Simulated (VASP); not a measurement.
# MgS (I4/mmm) in VASP: a series of runs

Runs on MgS. Level: PBEsol. Tasks: single point.

Everything below comes from runs of VASP 6.6.1. Logs are shortened: lines on timing, memory, paths and dates and some standing lists are left out, and cuts for length are marked.

**1. The cell of the first run**

The structure is tetragonal, space group I4/mmm (No. 139). The conventional cell has a = 3.974 Å, b = 3.974 Å, c = 4.787 Å, α = 90.00°, β = 90.00°, γ = 90.00°. Within 3.2 Å of Mg (site symmetry 4/mmm) lie 6 S at 2.39 to 2.81 Å. S (site symmetry 4/mmm) has 6 Mg at 2.39 to 2.81 Å within 3.2 Å.

**2. Single point, PBEsol (strain +0.080 along x and y, -0.080 along z)**

The input, INCAR:

```
SYSTEM = MgS
PREC = Accurate ; ENCUT = 600
EDIFF = 1E-6 ; ISMEAR = 0
SIGMA = 0.05 ; LREAL = .False.
LASPH = .True. ; NELM = 120
ALGO = Normal ; ISIF = 2
LWAVE = .False. ; LCHARG = .True.
GGA = PS ; LELF = .True.
LVHAR = .True. ; NBANDS = 11
GGA_COMPAT = .False.
```

The input, KPOINTS:

```
Automatic mesh
0
Gamma
  8 8 8
  0 0 0
```

The input, POSCAR:

```
MgS
1.0
    0.0000000000      2.8097820000      2.3935180000
    2.8097820000      0.0000000000      2.3935180000
    2.8097820000      2.8097820000      0.0000000000
Mg S
1 1
Direct
    0.0000000000      0.0000000000      0.0000000000
    0.5000000000      0.5000000000      0.5000000000
```

Potentials or basis: VASP PAW PBE potentials, release 64 (Mg, S).

Run with:

```bash
> cat potpaw_PBE.64/Mg/POTCAR potpaw_PBE.64/S/POTCAR > POTCAR
> mpirun -np 1 vasp_std > vasp.out
```

OUTCAR:

```text
SYSTEM = MgS
   PREC = Accurate
   ENCUT = 600
   EDIFF = 1E-6
   ISMEAR = 0
   LREAL = .False.
   LASPH = .True.
   NELM = 120
   ISIF = 2
   GGA = PS

 ion  position               nearest neighbor table
   1  0.000  0.000  0.000-   2 2.39   2 2.39   2 2.81   2 2.81   2 2.81   2 2.81
   2  0.500  0.500  0.500-   1 2.39   1 2.39   1 2.81   1 2.81   1 2.81   1 2.81

  LATTYP: Found a body centered tetragonal cell.
 ALAT       =     3.9736318117
 C/A-ratio  =     1.2047004420

  Lattice vectors:

 A1 = (   0.0000000000,  -2.8097820000,  -2.3935180000)
 A2 = (   0.0000000000,   2.8097820000,  -2.3935180000)
 A3 = (   2.8097820000,   0.0000000000,   2.3935180000)

Analysis of symmetry for initial positions (statically):
=====================================================================
 Subroutine PRICEL returns:
 Original cell was already a primitive cell.

 Routine SETGRP: Setting up the symmetry group for a
 body centered tetragonal supercell.

 Subroutine GETGRP returns: Found 16 space group operations
 (whereof 16 operations were pure point group operations)
 out of a pool of 16 trial point group operations.

The static configuration has the point symmetry D_4h.

Analysis of symmetry for dynamics (positions and initial velocities):
=====================================================================
 Subroutine PRICEL returns:
 Original cell was already a primitive cell.

 Routine SETGRP: Setting up the symmetry group for a
 body centered tetragonal supercell.

 Subroutine GETGRP returns: Found 16 space group operations
 (whereof 16 operations were pure point group operations)
 out of a pool of 16 trial point group operations.

The dynamic configuration has the point symmetry D_4h.

 Subroutine INISYM returns: Found 16 space group operations
 (whereof 16 operations are pure point group operations),
 and found     1 'primitive' translations

----------------------------------------------------------------------------------------

                                     Primitive cell

  volume of cell :      37.7931

  direct lattice vectors                    reciprocal lattice vectors
     0.000000000  2.809782000  2.393518000    -0.177949748  0.177949748  0.208897531
     2.809782000  0.000000000  2.393518000     0.177949748 -0.177949748  0.208897531
     2.809782000  2.809782000  0.000000000     0.177949748  0.177949748 -0.208897531

  length of vectors
     3.691043661  3.691043661  3.973631812     0.327063303  0.327063303  0.327063303

[... 88 lines left out ...]
   POTIM  = 0.5000    time-step for ionic-motion
   TEBEG  =    0.0;   TEEND  =   0.0 temperature during run
   PSTRESS=    0.0 pullay stress
   NELECT =       8.0000    total number of electrons
   NUPDOWN=      -1.0000    fix difference up-down
   EMIN   =  10.00;   EMAX   =-10.00  energy-range for DOS
   EFERMI =   0.00;   METHOD = LEGACY
   ISMEAR =     0;   SIGMA  =   0.05  broadening in eV -4-tet -1-fermi 0-gaus
   EFERMI_NEDOS =   21; number of points for ismear=-14 and -15
   IALGO  =     38    algorithm
   IMIX   =      4    mixing-type and parameters
     AMIX     =   0.40;   BMIX     =  1.00
     AMIX_MAG =   1.60;   BMIX_MAG =  1.00
  volume/ion in A,a.u.               =      18.90       127.52
  Fermi-wavevector in a.u.,A,eV,Ry     =   0.975665  1.843740 12.951695  0.951923
  Thomas-Fermi vector in A             =   2.106223
   LORBIT       =      0    0 simple, 1 ext, 2 COOP (PROOUT), +10 PAW based schemes
   GGA     = PS    functional components
   LHFCALC =     F    Hartree Fock is set to
   AEXX    =    0.0000 exact exchange contribution
   IVDW    =     0    specifies the selected vdW correction
   LEPSILON=     F    determine dielectric tensor
   LRPA    =     F    only Hartree local field effects (RPA)
 non-spin polarized calculation
 Gauss-broadening in eV      SIGMA  =   0.05
  energy-cutoff  :      600.00
  volume of cell :       37.79
 maximum number of plane-waves:      1281
 NGX is ok and might be reduce to    30

 number of electron       7.9999999 magnetization

 Free energy of the ion-electron system (eV)
  ---------------------------------------------------
  ext. energy  EPLUGINS =         0.00000000
  ---------------------------------------------------
  free energy    TOTEN  =        -8.84292856 eV

  energy without entropy =       -8.84292856  energy(sigma->0) =       -8.84292856

 E-fermi :   3.5638     XC(G=0):  -9.5134

 val. band max:        3.2668319904   @ k =   0.0000   0.0000   0.0000
 cond. band min:       5.4757479489   @ k =   0.5000   0.5000   0.0000
 fundamental gap:      2.2089159585
 Fermi energy:         3.5638028279

 k-point     1 :       0.0000    0.0000    0.0000
  band No.  band energies     occupation
      1      -9.3093      2.00000
      2       2.4562      2.00000
      3       3.2668      2.00000
      4       3.2668      2.00000
      5       6.1386      0.00000
      6      10.5777      0.00000
      7      10.5777      0.00000
      8      12.1316      0.00000
      9      12.1984      0.00000
     10      13.9959      0.00000
     11      14.3159      0.00000
[... 309 lines left out ...]
 k-point    24 :       0.3750   -0.0000    0.1250
  band No.  band energies     occupation
      1      -8.4664      2.00000
      2      -0.4537      2.00000
      3       2.0307      2.00000
      4       2.4398      2.00000
      5       8.0349      0.00000
      6       9.1048      0.00000
      7      10.7469      0.00000
      8      11.6931      0.00000
      9      14.2635      0.00000
     10      15.3563      0.00000
     11      15.8654      0.00000

 [... further k-points ...]

------------------------ aborting loop because EDIFF is reached ----------------------------------------

  FORCE on cell =-STRESS in cart. coord.  units (eV):
  Direction    XX          YY          ZZ          XY          YZ          ZX
  --------------------------------------------------------------------------------------
  -------------------------------------------------------------------------------------
  Total       -1.6996061     -1.6996061      2.0504394      0.0000000      0.0000000     -0.0000000
  in kB      -72.0521470    -72.0521470     86.9251732      0.0000000      0.0000000     -0.0000000
  external PRESSURE =     -19.0597069 kB  Pullay stress =       0.0000000 kB

 VOLUME and BASIS-vectors are now :
 -----------------------------------------------------------------------------
  energy-cutoff  :      600.00
  volume of cell :       37.79
      direct lattice vectors                 reciprocal lattice vectors
     0.000000000  2.809782000  2.393518000    -0.177949748  0.177949748  0.208897531
     2.809782000  0.000000000  2.393518000     0.177949748 -0.177949748  0.208897531
     2.809782000  2.809782000  0.000000000     0.177949748  0.177949748 -0.208897531

 POSITION                                       TOTAL-FORCE (eV/Angst)
 -----------------------------------------------------------------------------------
      0.00000      0.00000      0.00000         0.000000     -0.000000      0.000000
      2.80978      2.80978      2.39352        -0.000000      0.000000     -0.000000
 -----------------------------------------------------------------------------------
    total drift:                               -0.000000     -0.000000      0.000000

  FREE ENERGIE OF THE ION-ELECTRON SYSTEM (eV)
  ---------------------------------------------------
  free  energy   TOTEN  =        -8.8429285648 eV

  energy  without entropy=       -8.8429285648  energy(sigma->0) =       -8.84292856
```

OSZICAR:

```text
N       E                     dE             d eps       ncg     rms          rms(c)
DAV:   1     0.231508291753E+02    0.23151E+02   -0.37654E+03  1322   0.657E+02
DAV:   2    -0.770892461430E+01   -0.30860E+02   -0.28686E+02  1710   0.102E+02
DAV:   3    -0.926627521649E+01   -0.15574E+01   -0.15546E+01  1630   0.241E+01
DAV:   4    -0.927654979590E+01   -0.10275E-01   -0.10273E-01  1587   0.230E+00
DAV:   5    -0.927664395538E+01   -0.94159E-04   -0.94158E-04  1585   0.224E-01    0.397E+00
DAV:   6    -0.889249272572E+01    0.38415E+00   -0.85264E-01  1475   0.349E+00    0.295E+00
DAV:   7    -0.884643420958E+01    0.46059E-01   -0.20501E-01  1550   0.187E+00    0.195E+00
DAV:   8    -0.884331873455E+01    0.31155E-02   -0.12804E-02  1460   0.659E-01    0.828E-01
DAV:   9    -0.884293840617E+01    0.38033E-03   -0.98379E-04  1484   0.168E-01    0.293E-01
DAV:  10    -0.884292786526E+01    0.10541E-04   -0.15492E-04  1549   0.585E-02    0.150E-02
DAV:  11    -0.884292856484E+01   -0.69959E-06   -0.25634E-06  1515   0.101E-02
   1 F= -.88429286E+01 E0= -.88429286E+01  d E =-.526839E-19
```

stdout:

```text
POSCAR found type information on POSCAR MgS
 POSCAR found :  2 types and       2 ions
 scaLAPACK will be used
 -----------------------------------------------------------------------------
|                                                                             |
|                                                                             |
|     You enforced a specific xc type in the INCAR file but a different       |
|     I HOPE YOU KNOW WHAT YOU ARE DOING!                                     |
|                                                                             |
 -----------------------------------------------------------------------------

 LDA part: xc-table for (Slater+PW92), standard interpolation
 POSCAR, INCAR and KPOINTS ok, starting setup
 FFT: planning ... GRIDC
 FFT: planning ... GRID_SOFT
 FFT: planning ... GRID
 WAVECAR not read
 entering main loop
```

It took 52 s on 1 thread of Intel Xeon 8481C, shared host; peak memory 0.19 GiB.

Results:

```
Free energy            : -8.8429 eV
Pressure               : -1.9 GPa
Band gap on the k mesh : 2.21 eV (least direct gap 2.87 eV)
```

Stress tensor (GPa, compression positive):
```
-7.21  0.00  0.00
 0.00 -7.21  0.00
 0.00  0.00  8.69
```

Levels at points of the mesh, in eV from the valence-band top:
```csv
k point,band 1,band 2,band 3,band 4,band 5,band 6,band 7,band 8,band 9
"(0.00, 0.00, 0.00)",-12.58,-0.81,0.00,0.00,2.87,7.31,7.31,8.86,8.93
"(0.50, 0.00, 0.00)",-11.42,-4.79,-0.96,-0.69,3.88,5.77,7.89,9.20,11.35
"(0.50, 0.50, 0.00)",-10.84,-3.98,-2.21,-2.21,2.21,3.86,11.81,11.81,11.95
"(0.50, 0.00, 0.50)",-11.28,-4.19,-2.19,-0.90,2.77,4.56,10.37,10.82,11.70
```

Caveat: the cell differs from its parent crystal (strain +0.080 along x and y, -0.080 along z); the stress differs along the axes, from -7 to 9 GPa; the PAW data sets were made with another functional, which shifts forces and pressure a little.

**3. Single point, PBEsol (strain +0.080 along x and y, +0.040 along z)**

The input, INCAR:

```
PREC = Accurate
ENCUT = 600
EDIFF = 1E-6
ISMEAR = 0
SIGMA = 0.05
LREAL = F
LASPH = T
NELM = 120
ALGO = Normal
ISIF = 2
LWAVE = F
LCHARG = F
GGA = PS
NBANDS = 11
GGA_COMPAT = F
```

The input, KPOINTS:

```
Automatic mesh
0
Gamma
  8 8 8
```

The input, POSCAR:

```
MgS
1.0
    0.0000000000      2.8097820000      2.7057160000
    2.8097820000      0.0000000000      2.7057160000
    2.8097820000      2.8097820000      0.0000000000
Mg S
1 1
Direct
    0.0000000000      0.0000000000      0.0000000000
    0.5000000000      0.5000000000      0.5000000000
```

Potentials or basis: VASP PAW PBE potentials, release 64 (Mg, S).

Run with:

```bash
> cat potpaw_PBE.64/Mg/POTCAR potpaw_PBE.64/S/POTCAR > POTCAR
> mpirun -np 1 vasp_std > vasp.out
```

Run time: 28 s. Hardware: 1 thread of Intel Xeon 8481C, shared host; peak memory 0.19 GiB.

Results (log left out):

```yaml
Free_energy: -8.7537 eV
Pressure: -10.6 GPa
Band_gap_on_the_k_mesh: 2.16 eV (least direct gap 2.22 eV)
```

Stress tensor (GPa, compression positive):
```
-10.90   0.00   0.00
  0.00 -10.90   0.00
  0.00   0.00  -9.96
```

Levels at points of the mesh, in eV from the valence-band top:
| k point | band 1 | band 2 | band 3 | band 4 | band 5 | band 6 | band 7 | band 8 | band 9 |
| --- | --- | --- | --- | --- | --- | --- | --- | --- | --- |
| (0.00, 0.00, 0.00) | -11.78 | -0.17 | 0.00 | 0.00 | 2.22 | 7.74 | 7.74 | 8.08 | 9.76 |
| (0.50, 0.00, 0.00) | -10.89 | -4.02 | -0.50 | -0.44 | 4.04 | 6.33 | 6.69 | 8.02 | 10.93 |
| (0.50, 0.50, 0.00) | -10.58 | -3.39 | -1.45 | -1.45 | 2.16 | 4.58 | 10.30 | 11.19 | 11.19 |
| (0.50, 0.00, 0.50) | -10.68 | -3.40 | -1.48 | -1.18 | 2.28 | 4.71 | 9.91 | 11.01 | 11.86 |

Caveat: the cell differs from its parent crystal (strain +0.080 along x and y, +0.040 along z); the cell stands under tension; the PAW data sets were made with another functional, which shifts forces and pressure a little.

**4. Single point, PBEsol (strain +0.040 along x and y, -0.040 along z)**

The input, INCAR:

```
SYSTEM = MgS
PREC = Accurate ; ENCUT = 600
EDIFF = 1E-6 ; ISMEAR = 0
SIGMA = 0.05 ; LREAL = .FALSE.
LASPH = .TRUE. ; NELM = 120
ALGO = Normal ; ISIF = 2
LWAVE = .FALSE. ; LCHARG = .TRUE.
GGA = PS ; LELF = .TRUE.
LVHAR = .TRUE. ; NBANDS = 11
GGA_COMPAT = .FALSE.
```

The input, KPOINTS:

```
Automatic mesh
0
G
  8 8 8
  0 0 0
```

The input, POSCAR:

```
MgS
1.0
    0.0000000000      2.7057160000      2.4975840000
    2.7057160000      0.0000000000      2.4975840000
    2.7057160000      2.7057160000      0.0000000000
Mg S
1 1
Direct
    0.0000000000      0.0000000000      0.0000000000
    0.5000000000      0.5000000000      0.5000000000
```

Potentials or basis: VASP PAW PBE potentials, release 64 (Mg, S).

Run with:

```bash
> cat potpaw_PBE.64/Mg/POTCAR potpaw_PBE.64/S/POTCAR > POTCAR
> mpirun -np 1 vasp_std > vasp.out
```

OUTCAR:

```text
SYSTEM = MgS
   PREC = Accurate
   ENCUT = 600
   EDIFF = 1E-6
   ISMEAR = 0
   LREAL = .FALSE.
   LASPH = .TRUE.
   NELM = 120
   ISIF = 2
   GGA = PS

 ion  position               nearest neighbor table
   1  0.000  0.000  0.000-   2 2.50   2 2.50   2 2.71   2 2.71   2 2.71   2 2.71
   2  0.500  0.500  0.500-   1 2.50   1 2.50   1 2.71   1 2.71   1 2.71   1 2.71

  LATTYP: Found a body centered tetragonal cell.
 ALAT       =     3.8264602631
 C/A-ratio  =     1.3054279037

  Lattice vectors:

 A1 = (   0.0000000000,  -2.7057160000,  -2.4975840000)
[... 524 lines left out ...]

  FORCE on cell =-STRESS in cart. coord.  units (eV):
  Direction    XX          YY          ZZ          XY          YZ          ZX
  --------------------------------------------------------------------------------------
  -------------------------------------------------------------------------------------
  Total       -1.2177775     -1.2177775      0.5608476      0.0000000     -0.0000000      0.0000000
  in kB      -53.3536364    -53.3536364     24.5720260      0.0000000     -0.0000000      0.0000000
  external PRESSURE =     -27.3784156 kB  Pullay stress =       0.0000000 kB

 VOLUME and BASIS-vectors are now :
 -----------------------------------------------------------------------------
  energy-cutoff  :      600.00
  volume of cell :       36.57
      direct lattice vectors                 reciprocal lattice vectors
     0.000000000  2.705716000  2.497584000    -0.184793970  0.184793970  0.200193467
     2.705716000  0.000000000  2.497584000     0.184793970 -0.184793970  0.200193467
     2.705716000  2.705716000  0.000000000     0.184793970  0.184793970 -0.200193467

 POSITION                                       TOTAL-FORCE (eV/Angst)
 -----------------------------------------------------------------------------------
      0.00000      0.00000      0.00000         0.000000      0.000000      0.000000
      2.70572      2.70572      2.49758        -0.000000     -0.000000     -0.000000
 -----------------------------------------------------------------------------------
    total drift:                               -0.000000     -0.000000      0.000000

  FREE ENERGIE OF THE ION-ELECTRON SYSTEM (eV)
  ---------------------------------------------------
  free  energy   TOTEN  =        -9.0083156102 eV

  energy  without entropy=       -9.0083156102  energy(sigma->0) =       -9.00831561
```

OSZICAR:

```text
N       E                     dE             d eps       ncg     rms          rms(c)
DAV:   1     0.252453218462E+02    0.25245E+02   -0.37686E+03  1306   0.663E+02
DAV:   2    -0.763541142306E+01   -0.32881E+02   -0.30952E+02  1669   0.105E+02
DAV:   3    -0.939018302431E+01   -0.17548E+01   -0.17506E+01  1636   0.258E+01
DAV:   4    -0.940181100108E+01   -0.11628E-01   -0.11627E-01  1566   0.249E+00
DAV:   5    -0.940191638973E+01   -0.10539E-03   -0.10539E-03  1626   0.237E-01    0.399E+00
DAV:   6    -0.905413085518E+01    0.34779E+00   -0.75922E-01  1463   0.332E+00    0.299E+00
DAV:   7    -0.901162865547E+01    0.42502E-01   -0.19031E-01  1564   0.182E+00    0.189E+00
DAV:   8    -0.900861026209E+01    0.30184E-02   -0.11559E-02  1427   0.621E-01    0.760E-01
DAV:   9    -0.900832796348E+01    0.28230E-03   -0.67307E-04  1535   0.140E-01    0.315E-01
DAV:  10    -0.900831435152E+01    0.13612E-04   -0.15411E-04  1510   0.558E-02    0.204E-02
DAV:  11    -0.900831545750E+01   -0.11060E-05   -0.18770E-06  1540   0.890E-03    0.833E-03
DAV:  12    -0.900831561018E+01   -0.15268E-06   -0.80378E-08   859   0.206E-03
   1 F= -.90083156E+01 E0= -.90083156E+01  d E =-.221316E-16
```

It took 25 s on 1 thread of Intel Xeon 8481C, shared host; peak memory 0.19 GiB.

What came out:

```
Free energy            : -9.0083 eV
Pressure               : -2.7 GPa
Band gap on the k mesh : 2.34 eV (least direct gap 3.19 eV)
```

Levels at points of the mesh, in eV from the valence-band top:
```csv
k point,band 1,band 2,band 3,band 4,band 5,band 6,band 7,band 8
"(0.00, 0.00, 0.00)",-12.60,-0.39,0.00,0.00,3.19,7.53,7.53,8.33
"(0.50, 0.00, 0.00)",-11.37,-4.83,-0.79,-0.60,4.16,6.26,7.24,9.58
"(0.50, 0.50, 0.00)",-10.86,-4.12,-1.97,-1.97,2.34,4.05,11.91,12.45
"(0.50, 0.00, 0.50)",-11.12,-4.22,-1.96,-1.29,2.69,4.37,11.09,11.92
```

Caveat: the cell differs from its parent crystal (strain +0.040 along x and y, -0.040 along z); the stress differs along the axes, from -5 to 2 GPa; the PAW data sets were made with another functional, which shifts forces and pressure a little.

[end of part 1 of 2]
